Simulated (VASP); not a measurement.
# PtSe2 in VASP: single point with PBE+D3(BJ)

Aim: the single point of PtSe2 with PBE+D3(BJ).

All numbers are computed with VASP 6.6.1; they aren't measurements. Logs are shortened: lines on timing, memory, paths and dates and some standing lists are left out, and cuts for length are marked.

## (1) The cell of the first run

The cell holds a slab with vacuum, 3 atoms: a = 3.678 Å, b = 3.678 Å, c = 23.720 Å, α = 90.00°, β = 90.00°, γ = 120.00°.

## (2) Single point, PBE+D3(BJ)

File INCAR:

```
ALGO     = Normal         # electronic algorithm
DIPOL    = 0.5 0.5 0.623
EDIFF    = 1E-6           # SCF threshold, eV
ENCUT    = 400            # plane-wave cutoff, eV
GGA      = PE             # functional
GGA_COMPAT= F            
IDIPOL   = 3            
ISIF     = 2              # what is computed and relaxed
ISMEAR   = 0              # smearing method
IVDW     = 12             # dispersion correction
LASPH    = T              # aspherical terms in the spheres
LCHARG   = F              # write CHGCAR
LDIPOL   = T            
LREAL    = F              # projectors in reciprocal space
LWAVE    = F              # write WAVECAR
NBANDS   = 18             # bands
NELM     = 120            # most SCF steps
NELMDL   = -8           
PREC     = Accurate       # precision mode
SIGMA    = 0.04           # smearing width, eV
```

File KPOINTS:

```
k-points
0
Gamma
  12 12 1
```

File POSCAR:

```
PtSe2
1.0
    3.6776840004      0.0000000000      0.0000000000
   -1.8388420002      3.1849677715      0.0000000000
    0.0000000000      0.0000000000     23.7200000000
Se Pt
2 1
Direct
    0.0000000000      0.0000000000      0.5668489812
    0.3333333333      0.6666666667      0.6796777216
    0.6666666667      0.3333333333      0.6231155553
```

Potentials or basis: VASP PAW PBE potentials, release 64 (Se, Pt).

Command:

```bash
> cat potpaw_PBE.64/Se/POTCAR potpaw_PBE.64/Pt/POTCAR > POTCAR
> mpirun -np 1 vasp_std > vasp.out
```

OUTCAR:

```text
EDIFF = 1E-6
   ENCUT = 400
   GGA = PE
   ISIF = 2
   ISMEAR = 0
   IVDW = 12
   LASPH = T
   LREAL = F
   NELM = 120
   NELMDL = -8
   PREC = Accurate
 IVDW          = 12

 ion  position               nearest neighbor table
   1  0.000  0.000  0.567-   3 2.51   3 2.51   3 2.51
   2  0.333  0.667  0.680-   3 2.51   3 2.51   3 2.51
   3  0.667  0.333  0.623-   1 2.51   1 2.51   1 2.51   2 2.51   2 2.51   2 2.51

  LATTYP: Found a hexagonal cell.
 ALAT       =     3.6776840004
 C/A-ratio  =     6.4497112850

  Lattice vectors:

 A1 = (   3.6776840004,   0.0000000000,   0.0000000000)
 A2 = (  -1.8388420002,   3.1849677715,   0.0000000000)
 A3 = (   0.0000000000,   0.0000000000,  23.7200000000)

Analysis of symmetry for initial positions (statically):
=====================================================================
 Subroutine PRICEL returns:
 Original cell was already a primitive cell.

 Routine SETGRP: Setting up the symmetry group for a
 hexagonal supercell.

 Subroutine GETGRP returns: Found  6 space group operations
 (whereof  6 operations were pure point group operations)
 out of a pool of 24 trial point group operations.

The static configuration has the point symmetry C_3v.

Analysis of symmetry for dynamics (positions and initial velocities):
=====================================================================
 Subroutine PRICEL returns:
 Original cell was already a primitive cell.

 Routine SETGRP: Setting up the symmetry group for a
 hexagonal supercell.

 Subroutine GETGRP returns: Found  6 space group operations
 (whereof  6 operations were pure point group operations)
 out of a pool of 24 trial point group operations.

The dynamic configuration has the point symmetry C_3v.

 Subroutine INISYM returns: Found  6 space group operations
 (whereof  6 operations are pure point group operations),
 and found     1 'primitive' translations

----------------------------------------------------------------------------------------

                                     Primitive cell

  volume of cell :     277.8396

  direct lattice vectors                    reciprocal lattice vectors
     3.677684000  0.000000000  0.000000000     0.271910257  0.156987460  0.000000000
    -1.838842000  3.184967772  0.000000000     0.000000000  0.313974920  0.000000000
     0.000000000  0.000000000 23.720000000     0.000000000  0.000000000  0.042158516

  length of vectors
     3.677684000  3.677684000 23.720000000     0.313974920  0.313974920  0.042158516

  position of ions in fractional coordinates (direct lattice)
     0.000000000  0.000000000  0.566848981
     0.333333333  0.666666667  0.679677722
     0.666666667  0.333333333  0.623115555

  ion indices of the primitive-cell ions
   primitive index   ion index
                 1           1
                 2           2
                 3           3

----------------------------------------------------------------------------------------

 KPOINTS: k-points

Automatic generation of k-mesh.
 Grid dimensions read from file:
 generate k-points for:   12   12    1

 Generating k-lattice:

  Cartesian coordinates                     Fractional coordinates (reciprocal lattice)
     0.022659188  0.013082288  0.000000000     0.083333333 -0.000000000  0.000000000
     0.000000000  0.026164577  0.000000000     0.000000000  0.083333333  0.000000000
     0.000000000  0.000000000  0.042158516     0.000000000  0.000000000  1.000000000

  Length of vectors
     0.026164577  0.026164577  0.042158516

  Shift w.r.t. Gamma in fractional coordinates (k-lattice)
     0.000000000  0.000000000  0.000000000

 Subroutine IBZKPT returns following result:
 ===========================================

 Found     19 irreducible k-points:

 Following reciprocal coordinates:
            Coordinates               Weight
  0.000000  0.000000  0.000000      1.000000
  0.083333  0.000000  0.000000      6.000000
  0.166667  0.000000  0.000000      6.000000
  0.250000  0.000000  0.000000      6.000000
  0.333333  0.000000  0.000000      6.000000
  0.416667 -0.000000  0.000000      6.000000
[... 11 lines left out ...]
  0.333333  0.250000  0.000000     12.000000
  0.333333  0.333333  0.000000      2.000000
   k-points           NKPTS =     19   k-points in BZ     NKDIM =     19   number of bands    NBANDS=     18
   number of dos      NEDOS =    301   number of ions     NIONS =      3
   total plane-waves  NPLWV =  92160
   dimension x,y,z NGX =    24 NGY =   24 NGZ =  160
   dimension x,y,z NGXF=    48 NGYF=   48 NGZF=  320
   ions per type =               2   1
   NGX,Y,Z   is equivalent  to a cutoff of  10.85, 10.85, 11.21 a.u.
   NGXF,Y,Z  is equivalent  to a cutoff of  21.70, 21.70, 22.43 a.u.
 SYSTEM =  unknown system
   PREC   = accura    normal or accurate (medium, high low for compatibility)
   ISTART =      0    job   : 0-new  1-cont  2-samecut
   ICHARG =      2    charge: 1-file 2-atom 10-const
   ISPIN  =      1    spin polarized calculation?
   LNONCOLLINEAR =      F non collinear calculations
   LSORBIT =      F    spin-orbit coupling
   LASPH  =      T    aspherical Exc in radial PAW
   ENCUT  =  400.0 eV  29.40 Ry    5.42 a.u.   6.00  6.00 38.68*2*pi/ulx,y,z
   NELM   =    120;   NELMIN=  2; NELMDL= -8     # of ELM steps
   EDIFF  = 0.1E-05   stopping-criterion for ELM
   LREAL  =      F    real-space projection
   EDIFFG = 0.1E-04   stopping-criterion for IOM
   NSW    =      0    number of steps for IOM
   IBRION =     -1    ionic relax: 0-MD 1-quasi-New 2-CG
   NFREE  =      0    steps in history (QN), initial steepest desc. (CG)
   ISIF   =      2    stress and relaxation
   ISYM   =      2    0-nonsym 1-usesym 2-fastsym
   POTIM  = 0.5000    time-step for ionic-motion
   TEBEG  =    0.0;   TEEND  =   0.0 temperature during run
   PSTRESS=    0.0 pullay stress
   NELECT =      22.0000    total number of electrons
   NUPDOWN=      -1.0000    fix difference up-down
   EMIN   =  10.00;   EMAX   =-10.00  energy-range for DOS
   EFERMI =   0.00;   METHOD = LEGACY
   ISMEAR =     0;   SIGMA  =   0.04  broadening in eV -4-tet -1-fermi 0-gaus
   EFERMI_NEDOS =   21; number of points for ismear=-14 and -15
   IALGO  =     38    algorithm
   IMIX   =      4    mixing-type and parameters
     AMIX     =   0.40;   BMIX     =  1.00
     AMIX_MAG =   1.60;   BMIX_MAG =  1.00
  volume/ion in A,a.u.               =      92.61       624.98
  Fermi-wavevector in a.u.,A,eV,Ry     =   0.702993  1.328464  6.723988  0.494199
  Thomas-Fermi vector in A             =   1.787843
   LORBIT       =      0    0 simple, 1 ext, 2 COOP (PROOUT), +10 PAW based schemes
   GGA     = PE    functional components
   LHFCALC =     F    Hartree Fock is set to
   AEXX    =    0.0000 exact exchange contribution
   IVDW    =    12    specifies the selected vdW correction
   LEPSILON=     F    determine dielectric tensor
   LRPA    =     F    only Hartree local field effects (RPA)
 non-spin polarized calculation
 Gauss-broadening in eV      SIGMA  =   0.04
  energy-cutoff  :      400.00
  volume of cell :      277.84
 maximum number of plane-waves:      5118
 NGX is ok and might be reduce to    24
   NGX = 11   NGY = 11   NGZ = 77

 dipolmoment           0.000000      0.000000     -0.000011 electrons x Angstroem

 number of electron      21.9999993 magnetization

 dipolmoment           0.000000      0.000000      0.000011 electrons x Angstroem

 Free energy of the ion-electron system (eV)
  ---------------------------------------------------
  ext. energy  EPLUGINS =         0.00000000
  ---------------------------------------------------
  free energy    TOTEN  =       -14.26997995 eV

  energy without entropy =      -14.26997995  energy(sigma->0) =      -14.26997995

 E-fermi :  -2.9446     XC(G=0):  -2.8825

 val. band max:       -3.1589734660   @ k =   0.0833   0.0000   0.0000
 cond. band min:      -1.8174451412   @ k =   0.2500   0.0000   0.0000
 fundamental gap:      1.3415283247
 Fermi energy:        -2.9446226860

 k-point     1 :       0.0000    0.0000    0.0000
  band No.  band energies     occupation
      1     -17.3107      2.00000
      2     -15.5575      2.00000
      3      -8.4568      2.00000
      4      -8.3162      2.00000
      5      -8.3162      2.00000
      6      -6.1232      2.00000
[... 10 lines left out ...]
     17       2.4796      0.00000
     18       3.1840      0.00000

 k-point     2 :       0.0833    0.0000    0.0000
  band No.  band energies     occupation
      1     -17.2336      2.00000
      2     -15.5587      2.00000
      3      -8.3815      2.00000
      4      -8.3351      2.00000
      5      -8.2714      2.00000
      6      -6.2291      2.00000
[... 10 lines left out ...]
     17       2.8743      0.00000
     18       3.3419      0.00000

 k-point     3 :       0.1667    0.0000    0.0000
  band No.  band energies     occupation
      1     -17.0120      2.00000
      2     -15.5630      2.00000
      3      -8.3808      2.00000
      4      -8.1546      2.00000
      5      -8.1471      2.00000
      6      -6.6204      2.00000
[... 10 lines left out ...]
     17       3.2085      0.00000
     18       3.5919      0.00000

 k-point     4 :       0.2500    0.0000    0.0000
  band No.  band energies     occupation
      1     -16.6779      2.00000
      2     -15.5720      2.00000
      3      -8.3982      2.00000
      4      -8.0203      2.00000
      5      -7.8738      2.00000
      6      -7.2218      2.00000
[... 270 lines left out ...]
      4      -8.1202      2.00000
      5      -7.6538      2.00000
      6      -7.0068      2.00000
[... 10 lines left out ...]
     17       5.3418      0.00000
     18       5.4355      0.00000

 k-point    18 :       0.3333    0.2500    0.0000
  band No.  band energies     occupation
      1     -15.6765      2.00000
      2     -15.6050      2.00000
      3      -8.7905      2.00000
      4      -8.1583      2.00000
      5      -7.7638      2.00000
      6      -6.8428      2.00000
[... 10 lines left out ...]
     17       5.4868      0.00000
     18       5.9432      0.00000

 k-point    19 :       0.3333    0.3333    0.0000
  band No.  band energies     occupation
      1     -15.6165      2.00000
      2     -15.6000      2.00000
      3      -8.5308      2.00000
      4      -8.1861      2.00000
      5      -8.1757      2.00000
      6      -6.7307      2.00000
[... 10 lines left out ...]
     17       5.5949      0.00000
     18       5.9198      0.00000

------------------------ aborting loop because EDIFF is reached ----------------------------------------

 vacuum level on the upper side and lower side of the slab       (xc-potential included)        -0.007        -0.007

 Edisp (eV)   -0.90895

 E8    (eV) :    -0.4173

  FORCE on cell =-STRESS in cart. coord.  units (eV):
  Direction    XX          YY          ZZ          XY          YZ          ZX
  --------------------------------------------------------------------------------------
  -------------------------------------------------------------------------------------
  Total       0.59032     0.59032     0.06703     0.00000     0.00000    -0.00000
  in kB       3.40414     3.40414     0.38651     0.00000     0.00000    -0.00000
  external pressure =        2.40 kB  Pullay stress =        0.00 kB

 VOLUME and BASIS-vectors are now :
 -----------------------------------------------------------------------------
  energy-cutoff  :      400.00
  volume of cell :      277.84
      direct lattice vectors                 reciprocal lattice vectors
     3.677684000  0.000000000  0.000000000     0.271910257  0.156987460  0.000000000
    -1.838842000  3.184967772  0.000000000     0.000000000  0.313974920  0.000000000
     0.000000000  0.000000000 23.720000000     0.000000000  0.000000000  0.042158516

 POSITION                                       TOTAL-FORCE (eV/Angst)
 -----------------------------------------------------------------------------------
      0.00000      0.00000     13.44566         0.000000     -0.000000     -0.065474
     -0.00000      2.12331     16.12196        -0.000000      0.000000      0.007433
      1.83884      1.06166     14.78030         0.000000      0.000000      0.058042
 -----------------------------------------------------------------------------------
    total drift:                               -0.000000     -0.000000     -0.000396

  FREE ENERGIE OF THE ION-ELECTRON SYSTEM (eV)
  ---------------------------------------------------
  free  energy   TOTEN  =       -15.1789321723 eV

  energy  without entropy=      -15.1789321723  energy(sigma->0) =      -15.17893217

 vacuum level on the upper side and lower side of the slab         2.421         2.421
```

Run time: 85 s. Hardware: 1 thread of Intel Xeon 8481C, shared host; peak memory 0.31 GiB.

What came out:

* Free energy: -15.1789 eV
* Largest force: 0.065 eV/Å
* Band gap on the k mesh: 1.34 eV (least direct gap 1.66 eV)
* Dispersion energy per atom: -0.303 eV

Forces on the atoms (eV/Å):
```
Se   0.000  0.000 -0.065
Se   0.000  0.000  0.007
Pt   0.000  0.000  0.058
```

Caveat: spin-orbit coupling is left out, which moves the levels of the heavy elements.
